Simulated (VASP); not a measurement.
The system is Ta3Mo.

```
Mo Ta
1.0
     6.59925   -0.12697   -0.13387
    -0.12697    6.59767   -0.13330
    -0.13387   -0.13330    6.55955
Mo Ta
4 12
Direct
  0.50784 0.00888 0.00977
  0.74185 0.24232 0.24174
  0.24571 0.24518 0.74764
  0.50595 0.50497 0.50373
  0.99391 0.99754 0.99527
  0.00438 0.50071 0.00409
  0.01001 0.01466 0.50841
  0.26460 0.26004 0.25959
  0.49143 0.48649 0.99214
  0.49531 0.00053 0.49828
  0.99071 0.48835 0.49192
  0.24923 0.74584 0.24694
  0.75273 0.75692 0.25628
  0.75024 0.25473 0.75336
  0.26265 0.75990 0.75989
  0.73550 0.74116 0.74280
```

* Program: VASP 6.6.1
* Task: relaxation of cell and atoms
* Functional: PBE
* Potentials or basis: VASP PAW PBE potentials, release 64 (Mo_sv, Ta_pv)
* Cutoff: 600 eV
* k mesh: 3 × 3 × 3
* Occupations: gaussian, width 0.1 eV
* Spin: no spin polarisation

At the start: pressure -1.2 GPa; volume 17.83 Å³/atom.

Question: How do energy, volume and symmetry change on relaxing?

Answer: Over 10 steps the energy falls by 52.0 meV/atom and the volume is 17.54 Å³/atom (-1.6 %); space group C2 (No. 5, to 0.1 Å) before, P4_122 (No. 91, to 0.1 Å).

The path:
```
step  energy change (eV)  largest force (eV/Å)  pressure (GPa)  volume (Å³)
   1              0.0000                1.0075           -1.25       285.25
   2             -0.6827                0.5749            1.67       279.37
   3             -0.7335                0.4195            3.03       277.35
   4             -0.6348                0.1813           -6.23       289.99
   5             -0.8006                0.2382           -0.79       282.15
   6             -0.8259                0.1143           -0.15       281.23
   7             -0.8273                0.1411            0.05       280.96
   8             -0.8314                0.0668           -0.05       281.09
   9             -0.8323                0.0593           -0.12       281.18
  10             -0.8325                0.0074            0.33       280.59
```

Final structure:
```cif
data_structure
_symmetry_space_group_name_H-M 'P 1'
_symmetry_Int_Tables_number 1
_cell_length_a 6.5519
_cell_length_b 6.5519
_cell_length_c 6.5363
_cell_angle_alpha 90.026
_cell_angle_beta 90.028
_cell_angle_gamma 90.037
_cell_volume 280.59
loop_
_atom_site_label
_atom_site_type_symbol
_atom_site_fract_x
_atom_site_fract_y
_atom_site_fract_z
_atom_site_occupancy
Mo1 Mo 0.50017 0.00161 0.00083 1
Mo2 Mo 0.74903 0.25047 0.25065 1
Mo3 Mo 0.25119 0.25059 0.75077 1
Mo4 Mo 0.50005 0.49947 0.50072 1
Ta1 Ta 0.00022 0.00475 0.00083 1
Ta2 Ta 0.00015 0.49462 0.00070 1
Ta3 Ta 0.00006 0.00625 0.50074 1
Ta4 Ta 0.25666 0.25052 0.25088 1
Ta5 Ta 0.50012 0.49399 0.00060 1
Ta6 Ta 0.50014 0.00708 0.50078 1
Ta7 Ta 0.00003 0.49624 0.50067 1
Ta8 Ta 0.25604 0.75050 0.25078 1
Ta9 Ta 0.74588 0.75041 0.25065 1
Ta10 Ta 0.74354 0.25051 0.75070 1
Ta11 Ta 0.25437 0.75061 0.75081 1
Ta12 Ta 0.74439 0.75057 0.75073 1
```

Timing: the PBE cell relaxation behind this (16 atoms in its input) took 2.3 h of wall time on one MPI rank of AMD EPYC 9755. The command was `mpirun -np 1 vasp_std > vasp.out`. The host was shared with other jobs, which can slow a run.
